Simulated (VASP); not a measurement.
# Cu (Im-3m) in VASP: a series of runs

Cu is run at these levels: PBEsol; tasks: single point, relaxation of cell and atoms.

Everything below comes from runs of VASP 6.6.1. Logs are shortened: lines on timing, memory, paths and dates and some standing lists are left out, and cuts for length are marked.

## 1. The cell of the first run

Symmetry: Im-3m, No. 229, cubic system. The conventional cell has a = 2.831 Å, b = 2.831 Å, c = 2.831 Å, α = 90.00°, β = 90.00°, γ = 90.00°. Cu (site symmetry m-3m) has 14 Cu at 2.45 to 2.83 Å within 3.2 Å.

## 2. Single point, PBEsol

The input, INCAR:

```
ALGO = Normal
EDIFF = 1E-7
ENCUT = 520
GGA = PS
ISIF = 2
ISMEAR = 0
LASPH = True
LCHARG = False
LREAL = False
LWAVE = False
NBANDS = 12
NELM = 100
PREC = Accurate
SIGMA = 0.1
```

The input, KPOINTS:

```
k-points
0
Gamma
  8 8 8
```

The input, POSCAR:

```
Cu
1.0
   -1.4154855006      1.4154855006      1.4154855006
    1.4154855006     -1.4154855006      1.4154855006
    1.4154855006      1.4154855006     -1.4154855006
Cu
1
Direct
    0.0000000000      0.0000000000      0.0000000000
```

Potentials or basis: VASP PAW PBE potentials, release 64 (Cu).

On the command line:

```bash
$ cat potpaw_PBE.64/Cu/POTCAR > POTCAR
$ mpirun -np 1 vasp_std > vasp.out
```

OUTCAR:

```text
EDIFF = 1E-7
   ENCUT = 520
   GGA = PS
   ISIF = 2
   ISMEAR = 0
   LASPH = True
   LREAL = False
   NELM = 100
   PREC = Accurate

 ion  position               nearest neighbor table
   1  0.000  0.000  0.000-

  LATTYP: Found a body centered cubic cell.
 ALAT       =     2.8309710012

  Lattice vectors:

 A1 = (  -1.4154855006,   1.4154855006,   1.4154855006)
 A2 = (   1.4154855006,  -1.4154855006,   1.4154855006)
 A3 = (   1.4154855006,   1.4154855006,  -1.4154855006)

Analysis of symmetry for initial positions (statically):
=====================================================================
 Subroutine PRICEL returns:
 Original cell was already a primitive cell.

 Routine SETGRP: Setting up the symmetry group for a
 body centered cubic supercell.

 Subroutine GETGRP returns: Found 48 space group operations
 (whereof 48 operations were pure point group operations)
 out of a pool of 48 trial point group operations.

The static configuration has the point symmetry O_h .

Analysis of symmetry for dynamics (positions and initial velocities):
=====================================================================
 Subroutine PRICEL returns:
 Original cell was already a primitive cell.

 Routine SETGRP: Setting up the symmetry group for a
 body centered cubic supercell.

 Subroutine GETGRP returns: Found 48 space group operations
 (whereof 48 operations were pure point group operations)
 out of a pool of 48 trial point group operations.

The dynamic configuration has the point symmetry O_h .

 Subroutine INISYM returns: Found 48 space group operations
 (whereof 48 operations are pure point group operations),
 and found     1 'primitive' translations

----------------------------------------------------------------------------------------

                                     Primitive cell

  volume of cell :      11.3443

  direct lattice vectors                    reciprocal lattice vectors
    -1.415485501  1.415485501  1.415485501     0.000000000  0.353235692  0.353235692
     1.415485501 -1.415485501  1.415485501     0.353235692  0.000000000  0.353235692
     1.415485501  1.415485501 -1.415485501     0.353235692  0.353235692  0.000000000

  length of vectors
     2.451692804  2.451692804  2.451692804     0.499550706  0.499550706  0.499550706

  position of ions in fractional coordinates (direct lattice)
     0.000000000  0.000000000  0.000000000

  ion indices of the primitive-cell ions
   primitive index   ion index
                 1           1

----------------------------------------------------------------------------------------

 KPOINTS: k-points

Automatic generation of k-mesh.
 Grid dimensions read from file:
 generate k-points for:    8    8    8

 Generating k-lattice:

  Cartesian coordinates                     Fractional coordinates (reciprocal lattice)
     0.000000000  0.044154461  0.044154461     0.125000000  0.000000000  0.000000000
     0.044154461  0.000000000  0.044154461     0.000000000  0.125000000  0.000000000
     0.044154461  0.044154461  0.000000000     0.000000000  0.000000000  0.125000000

  Length of vectors
     0.062443838  0.062443838  0.062443838

  Shift w.r.t. Gamma in fractional coordinates (k-lattice)
     0.000000000  0.000000000  0.000000000

 Subroutine IBZKPT returns following result:
 ===========================================

 Found     29 irreducible k-points:

 Following reciprocal coordinates:
            Coordinates               Weight
  0.000000  0.000000  0.000000      1.000000
  0.125000  0.000000  0.000000     12.000000
  0.250000  0.000000  0.000000     12.000000
  0.375000  0.000000  0.000000     12.000000
  0.500000  0.000000  0.000000      6.000000
  0.125000  0.125000  0.000000     24.000000
[... 16 lines left out ...]
 -0.250000  0.250000  0.250000      6.000000
 -0.375000  0.375000  0.250000     24.000000
 [... further k-points ...]
   k-points           NKPTS =     29   k-points in BZ     NKDIM =     29   number of bands    NBANDS=     12
   number of dos      NEDOS =    301   number of ions     NIONS =      1
   total plane-waves  NPLWV =   5832
   dimension x,y,z NGX =    18 NGY =   18 NGZ =   18
   dimension x,y,z NGXF=    36 NGYF=   36 NGZF=   36
   ions per type =               1
   NGX,Y,Z   is equivalent  to a cutoff of  12.21, 12.21, 12.21 a.u.
   NGXF,Y,Z  is equivalent  to a cutoff of  24.41, 24.41, 24.41 a.u.
 SYSTEM =  unknown system
   PREC   = accura    normal or accurate (medium, high low for compatibility)
   ISTART =      0    job   : 0-new  1-cont  2-samecut
   ICHARG =      2    charge: 1-file 2-atom 10-const
   ISPIN  =      1    spin polarized calculation?
   LNONCOLLINEAR =      F non collinear calculations
   LSORBIT =      F    spin-orbit coupling
   LASPH  =      T    aspherical Exc in radial PAW
   ENCUT  =  520.0 eV  38.22 Ry    6.18 a.u.   4.56  4.56  4.56*2*pi/ulx,y,z
   NELM   =    100;   NELMIN=  2; NELMDL= -5     # of ELM steps
   EDIFF  = 0.1E-06   stopping-criterion for ELM
   LREAL  =      F    real-space projection
   EDIFFG = 0.1E-05   stopping-criterion for IOM
   NSW    =      0    number of steps for IOM
   IBRION =     -1    ionic relax: 0-MD 1-quasi-New 2-CG
   NFREE  =      0    steps in history (QN), initial steepest desc. (CG)
   ISIF   =      2    stress and relaxation
   ISYM   =      2    0-nonsym 1-usesym 2-fastsym
   POTIM  = 0.5000    time-step for ionic-motion
   TEBEG  =    0.0;   TEEND  =   0.0 temperature during run
   PSTRESS=    0.0 pullay stress
   NELECT =      11.0000    total number of electrons
   NUPDOWN=      -1.0000    fix difference up-down
   EMIN   =  10.00;   EMAX   =-10.00  energy-range for DOS
   EFERMI =   0.00;   METHOD = LEGACY
   ISMEAR =     0;   SIGMA  =   0.10  broadening in eV -4-tet -1-fermi 0-gaus
   EFERMI_NEDOS =   21; number of points for ismear=-14 and -15
   IALGO  =     38    algorithm
   IMIX   =      4    mixing-type and parameters
     AMIX     =   0.40;   BMIX     =  1.00
     AMIX_MAG =   1.60;   BMIX_MAG =  1.00
  volume/ion in A,a.u.               =      11.34        76.55
  Fermi-wavevector in a.u.,A,eV,Ry     =   1.620368  3.062051 35.723351  2.625592
  Thomas-Fermi vector in A             =   2.714318
   LORBIT       =      0    0 simple, 1 ext, 2 COOP (PROOUT), +10 PAW based schemes
   GGA     = PS    functional components
   LHFCALC =     F    Hartree Fock is set to
   AEXX    =    0.0000 exact exchange contribution
   IVDW    =     0    specifies the selected vdW correction
   LEPSILON=     F    determine dielectric tensor
   LRPA    =     F    only Hartree local field effects (RPA)
 non-spin polarized calculation
 Gauss-broadening in eV      SIGMA  =   0.10
  energy-cutoff  :      520.00
  volume of cell :       11.34
 maximum number of plane-waves:       321
   NGX =  9   NGY =  9   NGZ =  9

 number of electron      10.9999995 magnetization

 Free energy of the ion-electron system (eV)
  ---------------------------------------------------
  ext. energy  EPLUGINS =         0.00000000
  ---------------------------------------------------
  free energy    TOTEN  =        -4.23434299 eV

  energy without entropy =       -4.22735922  energy(sigma->0) =       -4.23085110

 E-fermi :   7.9659     XC(G=0): -13.1482

 val. band max:        7.9417640566   @ k =   0.3750   0.1250   0.0000
 cond. band min:       8.2241968070   @ k =   0.2500   0.2500   0.0000
 fundamental gap:      0.2824327505
 Fermi energy:         7.9658744989

 k-point     1 :       0.0000    0.0000    0.0000
  band No.  band energies     occupation
      1      -1.7874      2.00000
      2       4.6602      2.00000
      3       4.6602      2.00000
      4       4.6602      2.00000
      5       5.7409      2.00000
      6       5.7409      2.00000
      7      33.3449      0.00000
      8      33.3449      0.00000
      9      33.3449      0.00000
     10      37.2578      0.00000
     11      37.2578      0.00000
     12      37.2578      0.00000

 k-point     2 :       0.1250    0.0000    0.0000
  band No.  band energies     occupation
      1      -1.1743      2.00000
      2       4.5449      2.00000
      3       4.6461      2.00000
      4       4.8995      2.00000
      5       5.6428      2.00000
      6       5.7507      2.00000
      7      28.5273      0.00000
      8      31.6022      0.00000
      9      32.2352      0.00000
     10      33.2376      0.00000
     11      34.5796      0.00000
     12      35.8224      0.00000

 k-point     3 :       0.2500    0.0000    0.0000
  band No.  band energies     occupation
      1       0.5111      2.00000
      2       4.2727      2.00000
      3       4.5872      2.00000
      4       5.5176      2.00000
      5       5.5756      2.00000
      6       5.7844      2.00000
      7      21.7839      0.00000
      8      28.5378      0.00000
      9      29.4727      0.00000
     10      30.8344      0.00000
     11      33.3634      0.00000
     12      37.8526      0.00000

 k-point     4 :       0.3750    0.0000    0.0000
  band No.  band energies     occupation
      1       2.2533      2.00000
      2       4.0088      2.00000
      3       5.3287      2.00000
      4       5.6960      2.00000
      5       5.8331      2.00000
      6       6.2066      2.00000
      7      15.8213      0.00000
      8      26.4430      0.00000
      9      26.8627      0.00000
     10      29.9951      0.00000
     11      32.9239      0.00000
     12      41.4037      0.00000

 k-point     5 :       0.5000    0.0000    0.0000
  band No.  band energies     occupation
      1       2.6226      2.00000
      2       3.9017      2.00000
      3       5.6967      2.00000
      4       5.8580      2.00000
      5       6.5183      2.00000
      6       7.1790      2.00000
      7      12.4512      0.00000
      8      25.7106      0.00000
      9      25.9057      0.00000
     10      29.7245      0.00000
     11      32.8489      0.00000
     12      42.3435      0.00000
[... 228 lines left out ...]
      1       3.8918      2.00000
      2       3.8918      2.00000
      3       4.1080      2.00000
      4       5.9217      2.00000
      5       5.9217      2.00000
      6      13.0117      0.00000
      7      13.0117      0.00000
      8      14.7689      0.00000
      9      30.2835      0.00000
     10      30.8220      0.00000
     11      30.8220      0.00000
     12      36.6441      0.00000

 k-point    22 :       0.2500    0.2500    0.2500
  band No.  band energies     occupation
      1       3.9463      2.00000
      2       3.9463      2.00000
      3       3.9463      2.00000
      4       5.8812      2.00000
      5       5.8812      2.00000
      6      14.5358      0.00000
      7      14.5358      0.00000
      8      14.5358      0.00000
      9      15.8418      0.00000
     10      47.2710      0.00000
     11      47.2875      0.00000
     12      47.2971      0.00000

 k-point    23 :      -0.2500    0.2500    0.2500
  band No.  band energies     occupation
      1       2.3085      2.00000
      2       4.4250      2.00000
      3       4.9780      2.00000
      4       4.9780      2.00000
      5       5.4960      2.00000
      6       6.5686      2.00000
      7      22.8340      0.00000
      8      22.8341      0.00000
      9      24.3654      0.00000
     10      25.8504      0.00000
     11      40.6736      0.00000
     12      40.6737      0.00000

 k-point    24 :      -0.3750    0.3750    0.2500
  band No.  band energies     occupation
      1       3.2598      2.00000
      2       3.9134      2.00000
      3       4.9917      2.00000
      4       5.3163      2.00000
      5       6.0859      2.00000
      6       8.3581      0.00000
      7      17.5356      0.00000
      8      20.5829      0.00000
      9      23.8074      0.00000
     10      27.1151      0.00000
     11      36.2644      0.00000
     12      39.2127      0.00000

 [... further k-points ...]

------------------------ aborting loop because EDIFF is reached ----------------------------------------

  FORCE on cell =-STRESS in cart. coord.  units (eV):
  Direction    XX          YY          ZZ          XY          YZ          ZX
  --------------------------------------------------------------------------------------
  -------------------------------------------------------------------------------------
  Total        0.0690313      0.0690313      0.0690313     -0.0000000      0.0000000      0.0000000
  in kB        9.7494573      9.7494573      9.7494573     -0.0000000      0.0000000      0.0000000
  external PRESSURE =       9.7494573 kB  Pullay stress =       0.0000000 kB

 VOLUME and BASIS-vectors are now :
 -----------------------------------------------------------------------------
  energy-cutoff  :      520.00
  volume of cell :       11.34
      direct lattice vectors                 reciprocal lattice vectors
    -1.415485501  1.415485501  1.415485501     0.000000000  0.353235692  0.353235692
     1.415485501 -1.415485501  1.415485501     0.353235692  0.000000000  0.353235692
     1.415485501  1.415485501 -1.415485501     0.353235692  0.353235692  0.000000000

 POSITION                                       TOTAL-FORCE (eV/Angst)
 -----------------------------------------------------------------------------------
      0.00000      0.00000      0.00000         0.000000      0.000000     -0.000000
 -----------------------------------------------------------------------------------
    total drift:                                0.000000      0.000000      0.000000

  FREE ENERGIE OF THE ION-ELECTRON SYSTEM (eV)
  ---------------------------------------------------
  free  energy   TOTEN  =        -4.2343429875 eV

  energy  without entropy=       -4.2273592175  energy(sigma->0) =       -4.23085110
```

Wall time 2.2 s (1 thread of Intel Xeon 6975P-C (Granite Rapids), shared host); peak memory 0.12 GiB.

Results:

- Free energy: -4.2343 eV
- Pressure: 1.0 GPa

Levels at points of the mesh, in eV from the Fermi level:
```
           k point  band 2  band 3  band 4  band 5  band 6  band 7  band 8  band 9  band 10  band 11
(0.00, 0.00, 0.00)   -3.31   -3.31   -3.31   -2.22   -2.22   25.38   25.38   25.38    29.29    29.29
(0.50, 0.00, 0.00)   -4.06   -2.27   -2.11   -1.45   -0.79    4.49   17.74   17.94    21.76    24.88
(0.50, 0.50, 0.50)   -4.93   -1.63   -1.63   -1.63    8.27    8.27    8.27   13.83    13.83    16.54
```

Caveat: the k points lie up to 0.39 Å⁻¹ apart; the PAW data sets were made with another functional, which shifts forces and pressure a little.

(Continued in part 2 of 2.)
